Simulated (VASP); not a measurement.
Here is a VASP 6.6.1 calculation.

INCAR

```
SYSTEM = Zr3H
PREC = Accurate
ENCUT = 400
EDIFF = 1E-6
ISMEAR = 0
SIGMA = 0.1
LREAL = .FALSE.
LASPH = .TRUE.
NELM = 120
ALGO = Normal
ISIF = 2
LWAVE = .FALSE.
LCHARG = .FALSE.
LDIPOL = .TRUE.
IDIPOL = 3
DIPOL = 0.5 0.5 0.328
GGA = PE
NBANDS = 26
GGA_COMPAT = .FALSE.
NELMDL = -8
```

KPOINTS

```
Automatic mesh
0
G
  9 9 1
  0 0 0
```

File POSCAR:

```
Zr3H
1.0
    3.0956614539      0.0000000000      0.0000000000
   -1.0318871513      2.9186176084      0.0000000000
    0.0000000000      0.0000000000     21.8321902890
Zr H
3 1
Direct
    0.5000000000      0.5000000000      0.1832156988
    0.0000000000      0.0000000000      0.2941678493
    0.5000000000      0.5000000000      0.4045489789
    1.0000000000      1.0000000000      0.4315732945
```

Potentials or basis: VASP PAW PBE potentials, release 64 (Zr_sv, H).

Launch:

```console
$ cat potpaw_PBE.64/Zr_sv/POTCAR potpaw_PBE.64/H/POTCAR > POTCAR
$ mpirun -np 1 vasp_std > vasp.out
```

Task: Estimate the largest force.

Result: 0.830 eV/Å.

Task: What does it give for the band gap on the k mesh?

Result: Zero (an odd number of electrons rules out a gap without spin polarisation).

Forces on the atoms (eV/Å):
```
Zr   0.000  0.000  0.083
Zr   0.000  0.000 -0.377
Zr   0.000  0.000 -0.535
H    0.000  0.000  0.830
```

Cost: the PBE single point behind this (4 atoms in its input) took 2.3 min (wall time) on one MPI rank of Intel Xeon (Emerald Rapids). The host was shared with other jobs, which can slow a run.
